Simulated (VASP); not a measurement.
Here is a VASP 6.6.1 calculation.

INCAR

```
  ALGO = Normal
  DIPOL = 0.5 0.5 0.374
  EDIFF = 1E-6
  ENCUT = 400
  GGA = PE
  GGA_COMPAT = False
  IDIPOL = 3
  ISIF = 2
  ISMEAR = 0
  IVDW = 12
  LASPH = True
  LCHARG = False
  LDIPOL = True
  LREAL = False
  LWAVE = False
  NBANDS = 26
  NELM = 120
  NELMDL = -8
  PREC = Accurate
  SIGMA = 0.05
```

File KPOINTS:

```
k-points
0
Gamma
  9 9 1
```

The input POSCAR:

```
GaP
1.0
    3.8812078748      0.0000000000      0.0000000000
   -1.9406039374      3.3612246170      0.0000000000
    0.0000000000      0.0000000000     18.2936109799
Ga P
2 2
Direct
    0.3333333333      0.6666666667      0.2676784532
    0.6666666667      0.3333333333      0.5014652924
    0.6666666667      0.3333333333      0.2459875202
    0.3333333333      0.6666666667      0.4797743595
```

Potentials or basis: VASP PAW PBE potentials, release 64 (Ga_d, P).

Run with:

```sh
$ cat potpaw_PBE.64/Ga_d/POTCAR potpaw_PBE.64/P/POTCAR > POTCAR
$ mpirun -np 1 vasp_std > vasp.out
```

**Question.** What does it give for the dispersion energy per atom?

**Answer.** -0.171 eV.

**Question.** Predict the largest force.

**Answer.** 0.133 eV/Å.

**Question.** Predict the band gap on the k mesh.

**Answer.** 0.85 eV (least direct gap 1.21 eV).

Forces in eV/Å, atoms in the order of the input:
```
Ga   0.000  0.000  0.133
Ga   0.000  0.000 -0.072
P    0.000  0.000  0.019
P    0.000  0.000 -0.080
```

Timing: the PBE+D3(BJ) single point behind this (4 atoms in its input) took 1.7 min on one MPI rank of Intel Xeon 8259CL. The host was shared, so the time is rough.
